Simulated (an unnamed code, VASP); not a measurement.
Al: VASP beside the unnamed code

Contents of INCAR:

```
PREC = Accurate ; ENCUT = 600
EDIFF = 1E-7 ; ISMEAR = 0
SIGMA = 0.1 ; LREAL = False
LASPH = True ; NELM = 60
ALGO = Normal ; ISIF = 3
LWAVE = False ; LCHARG = False
GGA = PE ; IBRION = 2
NSW = 90 ; EDIFFG = -0.04
```

File KPOINTS:

```
Automatic mesh
0
Gamma
  4 4 6
```

File POSCAR:

```
Al
1.0
    4.4756879100      0.0000000000      0.0000000000
    0.0000000000      4.3574779900      0.0000000000
   -1.1460500900      0.0000000000      3.3961169600
Al
4
Direct
    0.8329660100      0.6941230300      0.6812949800
    0.1670339900      0.6941230300      0.8187050200
    0.1670339900      0.3058769700      0.3187050200
    0.8329660100      0.3058769700      0.1812949800
```

Input for the unnamed code:

```yaml
crystal:
  lattice:
    - [4.47568791, 0.0, 0.0]
    - [0.0, 4.35747799, 0.0]
    - [-1.14605009, 0.0, 3.39611696]
  atoms:
    - { symbol: Al, position: [0.83296601, 0.69412303, 0.68129498] }
    - { symbol: Al, position: [0.16703399, 0.69412303, 0.81870502] }
    - { symbol: Al, position: [0.16703399, 0.30587697, 0.31870502] }
    - { symbol: Al, position: [0.83296601, 0.30587697, 0.18129498] }
basis:
  ecutwfc: 420
kpoints:
  mp_grid: { grid: [4, 4, 6] }
hamiltonian:
  xc: pbe
scf:
  occupations: { method: gaussian, width: 0.1 }
  lower_state_search: "off"
output:
  forces: true
  stress: true
  eigenvalues: true
relax:
  adjacent_minimum: "off"
  f_tol: 0.04
  max_steps: 70
  cell: { stress_tol: 0.4 }
```

Alike in both runs: task relaxation of cell and atoms; functional PBE; k mesh 4 × 4 × 6; occupations gaussian, width 0.1 eV; no spin polarisation.

```csv
,VASP,unnamed code
version,VASP 6.6.1,unnamed code
potentials or method,"VASP PAW PBE potentials, release 64 (Al), cutoff 600 eV","scalar-relativistic, plane waves, PAW"
valence electrons in the cell,12,12
```

The unnamed code gave:

| Item | Value |
| --- | --- |
| gap on the k mesh at the Fermi level, each at its own relaxed structure (eV) | none |
| relaxed volume (Å³/atom) | 16.66 |
| relaxed cell length with the largest relative difference (Å) | 4.238 |

Q: Estimate VASP's values.

A: gap on the k mesh at the Fermi level, each at its own relaxed structure (eV): none; relaxed volume (Å³/atom): 31.76; relaxed cell length with the largest relative difference (Å): 9.528.

A gap of «none» marks a metal or a gap that the smearing closes. One of these differences is far larger than is usual between the two programs; its cause wasn't traced.

The k mesh is coarse, so the values compare programs but aren't converged. Noted on VASP's run: the volume moved by over 15 %.

Time and hardware:

|  | VASP | unnamed code |
| --- | --- | --- |
| wall time | not given | 80 s |
| run on | 1 core | 1 thread |
| processor | Intel Xeon 6975P-C (Granite Rapids) | Intel Xeon at 2.5 GHz (Skylake/Cascade Lake) |
| launch command | `mpirun -np 1 vasp_std > vasp.out` | `dft run input.yaml --threads 1 --pin off --max-ram 2560MiB --backend cpu --events-out ev --progress --plain --runs-dir out` |

Each time is that of a single run on a shared host, so it is rough. The unnamed code's time covers its whole relaxation, of 16 steps. The unnamed code was a development build.
